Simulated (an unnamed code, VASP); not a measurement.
**GeCl2: VASP beside the unnamed code**

Contents of INCAR:

```
PREC = Accurate ; ENCUT = 520
EDIFF = 1E-6 ; ISMEAR = 0
SIGMA = 0.02 ; LREAL = F
LASPH = T ; NELM = 80
ALGO = Normal ; ISIF = 2
LWAVE = F ; LCHARG = F
GGA = PE ; NBANDS = 21
```

Contents of KPOINTS:

```
regular mesh
0
Gamma
  6 6 6
```

POSCAR

```
GeCl2
1.0
    0.0000000000      3.2420582734      3.2420582734
    3.2420582734      0.0000000000      3.2420582734
    3.2420582734      3.2420582734      0.0000000000
Ge Cl
1 2
Direct
    0.0000000000      0.0000000000      0.0000000000
    0.2500000000      0.2500000000      0.2500000000
    0.7500000000      0.7500000000      0.7500000000
```

Input for the unnamed code:

```yaml
crystal:
  lattice:
    - [0.0, 3.2420582734, 3.2420582734]
    - [3.2420582734, 0.0, 3.2420582734]
    - [3.2420582734, 3.2420582734, 0.0]
  atoms:
    - { symbol: Ge, position: [0.0, 0.0, 0.0] }
    - { symbol: Cl, position: [0.25, 0.25, 0.25] }
    - { symbol: Cl, position: [0.75, 0.75, 0.75] }
basis:
  ecutwfc: 420
kpoints:
  mp_grid: { grid: [6, 6, 6] }
hamiltonian:
  xc: pbe
scf:
  occupations: { method: gaussian, width: 0.02 }
output:
  forces: true
  stress: true
  eigenvalues: true
  write_density: true
  write_potential: true
  elf: true
  volumetric_format: npy
```

Alike in both runs: task single point; functional PBE; k mesh 6 × 6 × 6; occupations gaussian, width 0.02 eV; no spin polarisation.

|  | VASP | unnamed code |
| --- | --- | --- |
| version | VASP 6.6.1 | unnamed code |
| potentials or method | VASP PAW PBE potentials, release 64 (Ge_d, Cl) | scalar-relativistic, plane waves, PAW |
| plane-wave cutoff (eV) | 520 | 420 |
| valence electrons in the cell | 28 | 28 |

The unnamed code gave:

```
gap on the k mesh at the Fermi level (eV) : 2.54
least direct gap on the mesh (eV)         : 3.27
pressure (GPa)                            : 3.1
```

Question: Which values does VASP return?

Answer: gap on the k mesh at the Fermi level (eV): 2.54; least direct gap on the mesh (eV): 3.27; pressure (GPa): 3.0.

How long it took:

- unnamed code: 0.68 s of wall time on 1 thread of an AMD EPYC 9R45 (Zen 5), started by `dft run input.yaml --threads 1 --pin off --max-ram 2048MiB --backend cpu --events-out ev --progress --plain --runs-dir out`.

Each run was timed once on a shared host, so it is rough. A time includes anything else that the run computed. The unnamed code was a development build.
